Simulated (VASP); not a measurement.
# NaF (Villiaumite) (Fm-3m) in VASP: elastic constants with PBE

Aim: the elastic constants of NaF (Villiaumite) with PBE.

Program: VASP 6.6.1. These are calculated values, not measurements. Logs are shortened: lines on timing, memory, paths and dates and some standing lists are left out, and cuts for length are marked.

## (1) The cell of the first run

The structure is cubic, space group Fm-3m (No. 225). Conventional cell: a = 4.640 Å, b = 4.640 Å, c = 4.640 Å, α = 90.00°, β = 90.00°, γ = 90.00°. Na (site symmetry m-3m) has 6 F at 2.32 Å within 3.1 Å. Within 3.1 Å of F (site symmetry m-3m) lie 6 Na at 2.32 Å.

## (2) Elastic constants, PBE

Contents of INCAR:

```
SYSTEM = NaF
PREC = Accurate ; ENCUT = 600
EDIFF = 1E-8 ; ISMEAR = 0
SIGMA = 0.01 ; LREAL = .FALSE.
LASPH = .TRUE. ; NELM = 60
ALGO = Normal ; ISIF = 3
LWAVE = .FALSE. ; LCHARG = .FALSE.
GGA = PE ; IBRION = 6
NFREE = 2 ; POTIM = 0.015
NSW = 1
```

Contents of KPOINTS:

```
Automatic mesh
0
G
  8 8 8
  0 0 0
```

Contents of POSCAR:

```
NaF
1.0
    0.0000000000      2.3200000000      2.3200000000
    2.3200000000      0.0000000000      2.3200000000
    2.3200000000      2.3200000000      0.0000000000
Na F
1 1
Direct
    0.0000000000      0.0000000000      0.0000000000
    0.5000000000      0.5000000000      0.5000000000
```

Potentials or basis: VASP PAW PBE potentials, release 64 (Na_pv, F).

Started as:

```
$ cat potpaw_PBE.64/Na_pv/POTCAR potpaw_PBE.64/F/POTCAR > POTCAR
$ mpirun -np 1 vasp_std > vasp.out
```

OUTCAR:

```text
SYSTEM = NaF
   PREC = Accurate
   ENCUT = 600
   EDIFF = 1E-8
   ISMEAR = 0
   LREAL = .FALSE.
   LASPH = .TRUE.
   NELM = 60
   ISIF = 3
   GGA = PE
   IBRION = 6
   NFREE = 2
   POTIM = 0.015
   NSW = 1

 ion  position               nearest neighbor table
   1  0.000  0.000  0.000-   2 2.32   2 2.32   2 2.32   2 2.32   2 2.32   2 2.32
   2  0.500  0.500  0.500-   1 2.32   1 2.32   1 2.32   1 2.32   1 2.32   1 2.32

  LATTYP: Found a face centered cubic cell.
 ALAT       =     4.6400000000

  Lattice vectors:

 A1 = (   0.0000000000,   2.3200000000,   2.3200000000)
 A2 = (   2.3200000000,   0.0000000000,   2.3200000000)
 A3 = (   2.3200000000,   2.3200000000,   0.0000000000)

Analysis of symmetry for initial positions (statically):
=====================================================================
 Subroutine PRICEL returns:
 Original cell was already a primitive cell.

 Routine SETGRP: Setting up the symmetry group for a
 face centered cubic supercell.

 Subroutine GETGRP returns: Found 48 space group operations
 (whereof 48 operations were pure point group operations)
 out of a pool of 48 trial point group operations.

The static configuration has the point symmetry O_h .

Analysis of symmetry for dynamics (positions and initial velocities):
=====================================================================
 Subroutine PRICEL returns:
 Original cell was already a primitive cell.

 Routine SETGRP: Setting up the symmetry group for a
 face centered cubic supercell.

 Subroutine GETGRP returns: Found 48 space group operations
 (whereof 48 operations were pure point group operations)
 out of a pool of 48 trial point group operations.

The dynamic configuration has the point symmetry O_h .

 Subroutine INISYM returns: Found 48 space group operations
 (whereof 48 operations are pure point group operations),
 and found     1 'primitive' translations

----------------------------------------------------------------------------------------

                                     Primitive cell

  volume of cell :      24.9743

  direct lattice vectors                    reciprocal lattice vectors
     0.000000000  2.320000000  2.320000000    -0.215517241  0.215517241  0.215517241
     2.320000000  0.000000000  2.320000000     0.215517241 -0.215517241  0.215517241
     2.320000000  2.320000000  0.000000000     0.215517241  0.215517241 -0.215517241

  length of vectors
     3.280975465  3.280975465  3.280975465     0.373286812  0.373286812  0.373286812

  position of ions in fractional coordinates (direct lattice)
     0.000000000  0.000000000  0.000000000
     0.500000000  0.500000000  0.500000000

  ion indices of the primitive-cell ions
   primitive index   ion index
                 1           1
                 2           2

----------------------------------------------------------------------------------------

 KPOINTS: Automatic mesh

Automatic generation of k-mesh.
 Grid dimensions read from file:
 generate k-points for:    8    8    8

 Generating k-lattice:

  Cartesian coordinates                     Fractional coordinates (reciprocal lattice)
    -0.026939655  0.026939655  0.026939655     0.125000000  0.000000000  0.000000000
[... 112 lines left out ...]

  FORCE on cell =-STRESS in cart. coord.  units (eV):
  Direction    XX          YY          ZZ          XY          YZ          ZX
  --------------------------------------------------------------------------------------
  -------------------------------------------------------------------------------------
  Total        0.2658655      0.2658655      0.2658655      0.0000000      0.0000000      0.0000000
  in kB       17.0560551     17.0560551     17.0560551      0.0000000      0.0000000      0.0000000
  external PRESSURE =      17.0560551 kB  Pullay stress =       0.0000000 kB
[... 89 lines left out ...]
  FREE ENERGIE OF THE ION-ELECTRON SYSTEM (eV)
  ---------------------------------------------------
  free  energy   TOTEN  =        -8.5586356345 eV

  energy  without entropy=       -8.5586356345  energy(sigma->0) =       -8.55863563

[... ionic steps 4 to 14 ...]

--------------------------------------- Ionic step       15  -------------------------------------------

 number of electron      14.0000004 magnetization

------------------------ aborting loop because EDIFF is reached ----------------------------------------
[... 67 lines left out ...]
--------------------------------------- Ionic step       17  -------------------------------------------

 number of electron      14.0000006 magnetization

 Free energy of the ion-electron system (eV)
  ---------------------------------------------------
  ext. energy  EPLUGINS =         0.00000000
  ---------------------------------------------------
  free energy    TOTEN  =        -8.56441846 eV

  energy without entropy =       -8.56441846  energy(sigma->0) =       -8.56441846

 E-fermi :  -1.9795     XC(G=0):  -9.1357

 val. band max:       -2.1039079808   @ k =   0.0000   0.0000   0.0000
 cond. band min:       4.1771593042   @ k =   0.0000   0.0000   0.0000
 fundamental gap:      6.2810672850
 Fermi energy:        -1.9794629075

 k-point     1 :       0.0000    0.0000    0.0000
  band No.  band energies     occupation
      1     -21.2716      2.00000
      2     -21.0598      2.00000
      3     -21.0598      2.00000
      4     -21.0589      2.00000
      5      -2.1039      2.00000
      6      -2.1039      2.00000
      7      -2.1039      2.00000
      8       4.1772      0.00000
      9      16.8473      0.00000
     10      16.8477      0.00000
     11      16.8477      0.00000
[... 309 lines left out ...]
 k-point    24 :      -0.3750    0.2500    0.1250
  band No.  band energies     occupation
      1     -21.7432      2.00000
      2     -21.1134      2.00000
      3     -21.0903      2.00000
      4     -20.4249      2.00000
      5      -3.4035      2.00000
      6      -2.6767      2.00000
      7      -2.4379      2.00000
      8       9.6605      0.00000
      9      10.5826      0.00000
     10      14.9786      0.00000
     11      16.8236      0.00000

 [... further k-points ...]

------------------------ aborting loop because EDIFF is reached ----------------------------------------

  FORCE on cell =-STRESS in cart. coord.  units (eV):
  Direction    XX          YY          ZZ          XY          YZ          ZX
  --------------------------------------------------------------------------------------
  -------------------------------------------------------------------------------------
  Total        0.2696972      0.2657041      0.2657041      0.0000000      0.0000000      0.0000000
  in kB       17.3018679     17.0457005     17.0457005      0.0000000      0.0000000      0.0000000
  external PRESSURE =      17.1310896 kB  Pullay stress =       0.0000000 kB
[... 17 lines left out ...]
  FREE ENERGIE OF THE ION-ELECTRON SYSTEM (eV)
  ---------------------------------------------------
  free  energy   TOTEN  =        -8.5644184610 eV

  energy  without entropy=       -8.5644184610  energy(sigma->0) =       -8.56441846

 INTERNAL STRAIN TENSORS FROM STRAINED CELLS
 ============================================

 INTERNAL STRAIN TENSOR FOR ION    1 for displacements in x,y,z  (eV/Angst):
          X           Y           Z          XY          YZ          ZX
  --------------------------------------------------------------------------------
  x    -0.00000     0.00000     0.00000     0.00000     0.00000    -0.00000
  y    -0.00000     0.00000    -0.00000     0.00000     0.00000     0.00000
  z     0.00000     0.00000     0.00000     0.00000    -0.00000     0.00000

 INTERNAL STRAIN TENSORS FROM DISPLACED ATOMS
 ============================================

 INTERNAL STRAIN TENSOR FOR ION    1 for displacements in x,y,z  (eV/Angst):
          X           Y           Z          XY          YZ          ZX
  --------------------------------------------------------------------------------
  x     0.00000     0.00000     0.00000     0.00000     0.00000     0.00000
  y     0.00000     0.00000     0.00000     0.00000     0.00000     0.00000
  z     0.00000     0.00000     0.00000     0.00000     0.00000     0.00000

 INTERNAL STRAIN TENSOR FOR ION    2 for displacements in x,y,z  (eV/Angst):
          X           Y           Z          XY          YZ          ZX
  --------------------------------------------------------------------------------
  x     0.00000     0.00000     0.00000     0.00000     0.00000     0.00000
  y     0.00000     0.00000     0.00000     0.00000     0.00000     0.00000
  z     0.00000     0.00000     0.00000     0.00000     0.00000     0.00000

 Eigenvectors and eigenvalues of the dynamical matrix
 ----------------------------------------------------

   1 f  =    7.504104 THz    47.149678 2PiTHz  250.309976 cm-1    31.034468 meV
             X         Y         Z           dx          dy          dz
      0.000000  0.000000  0.000000     0.000000    0.673769    0.000000
      2.320000  2.320000  2.320000     0.000000   -0.738942    0.000000
[... 21 lines left out ...]
   6 f/i=    0.011322 THz     0.071139 2PiTHz    0.377666 cm-1     0.046825 meV
             X         Y         Z           dx          dy          dz
      0.000000  0.000000  0.000000     0.000000    0.000000    0.738942
      2.320000  2.320000  2.320000     0.000000    0.000000    0.673769

--------------------------------------------------------------------------------------------------------

 ELASTIC MODULI CONTR FROM IONIC RELAXATION (kBar)
 Direction    XX          YY          ZZ          XY          YZ          ZX
 --------------------------------------------------------------------------------
 XX           0.0000      0.0000      0.0000      0.0000      0.0000      0.0000
 YY           0.0000      0.0000      0.0000      0.0000      0.0000      0.0000
 ZZ           0.0000      0.0000      0.0000      0.0000      0.0000      0.0000
 XY           0.0000      0.0000      0.0000      0.0000      0.0000      0.0000
 YZ           0.0000      0.0000      0.0000      0.0000      0.0000      0.0000
 ZX           0.0000      0.0000      0.0000      0.0000      0.0000      0.0000
 --------------------------------------------------------------------------------

 TOTAL ELASTIC MODULI (kBar)
 Direction    XX          YY          ZZ          XY          YZ          ZX
 --------------------------------------------------------------------------------
 XX        1087.0381    220.2274    220.2274      0.0000     -0.0000      0.0000
 YY         220.2274   1087.0381    220.2274      0.0000      0.0000      0.0000
 ZZ         220.2274    220.2274   1087.0381     -0.0000      0.0000     -0.0000
 XY           0.0000      0.0000     -0.0000    265.8684     -0.0000      0.0000
 YZ          -0.0000      0.0000      0.0000     -0.0000    265.8684      0.0000
 ZX           0.0000      0.0000     -0.0000      0.0000      0.0000    265.8684
 --------------------------------------------------------------------------------
```

It took 6 min on 1 thread of AMD EPYC 7R13 (Zen 3), shared host; peak memory 0.19 GiB.

Results:

```
Elastic constants C11, C12, C44                         : 110, 24, 27 GPa
Voigt bulk modulus                                      : 53 GPa
Highest phonon frequency at Γ, LO-TO splitting left out : 250 cm⁻¹
```

Phonon frequencies in cm⁻¹ (negative: imaginary):
```tsv
q point	frequencies
(0.000, 0.000, 0.000)	0 0 0 250 250 250
```

Elastic tensor in Voigt notation (GPa, in the Cartesian axes of the cell as first typed):
```
110  24  24   0   0   0
 24 110  24   0   0   0
 24  24 110   0   0   0
  0   0   0  27   0   0
  0   0   0   0  27   0
  0   0   0   0   0  27
```

Clamped-ion elastic tensor (GPa):
```
110  24  24   0   0   0
 24 110  24   0   0   0
 24  24 110   0   0   0
  0   0   0  27   0   0
  0   0   0   0  27   0
  0   0   0   0   0  27
```

On the elastic constants: the cell is under a pressure of 1.7 GPa, the mean of the first three numbers on the first "in kB" line of OUTCAR. VASP's IBRION = 6 tables leave the pressure out of the nine constants of the upper-left block (C11, C12, …, C33). This is a convention, and it matters only for a stressed cell: the moduli and the test of stability need the slopes of stress against strain, which include it. So 1.7 GPa was added to those nine, and the others, such as C44, are unchanged. That makes C11 110 GPa in place of 109, and the Voigt bulk modulus 53 GPa in place of 51. The table in the OUTCAR excerpt is as VASP printed it.

Caveat: the cell is under stress, which shifts elastic constants.
